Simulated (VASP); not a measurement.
A run of VASP 6.6.1:

File INCAR:

```
SYSTEM = N
ALGO     = Normal         ! electronic algorithm
EDIFF    = 1E-7           ! SCF threshold, eV
ENCUT    = 520            ! plane-wave cutoff, eV
GGA      = PE             ! functional
ISIF     = 2              ! what is computed and relaxed
ISMEAR   = 0              ! smearing method
ISYM     = 0            
IVDW     = 12             ! dispersion correction
LASPH    = .True.         ! aspherical terms in the spheres
LCHARG   = .False.        ! write CHGCAR
LREAL    = .False.        ! projectors in reciprocal space
LWAVE    = .False.        ! write WAVECAR
NBANDS   = 12             ! bands
NELM     = 60             ! most SCF steps
PREC     = Accurate       ! precision mode
SIGMA    = 0.005          ! smearing width, eV
```

The input KPOINTS:

```
k-points
0
Gamma
  1 1 1
  0 0 0
```

POSCAR

```
N
1.0
   15.0000000000      0.0000000000      0.0000000000
    0.0000000000     15.5000000000      0.0000000000
    0.0000000000      0.0000000000     16.0000000000
N
2
Direct
    0.5018589492      0.4990148449      0.4656156125
    0.4981410508      0.5009851551      0.5343843875
```

Potentials or basis: VASP PAW PBE potentials, release 64 (N).

The run is started by

```bash
$ cat potpaw_PBE.64/N/POTCAR > POTCAR
$ mpirun -np 1 vasp_gam > vasp.out
```

Hardware: 1 thread of Intel(R) Xeon(R) 6975P-C (Granite Rapids), with other jobs on the host.

**Question.** Estimate the wall time of this run.

**Answer.** It took 2.6 min on 1 thread of Intel(R) Xeon(R) 6975P-C (Granite Rapids), on a shared host, peak memory 2 GiB. Counts: scf iterations 24, k points 1.
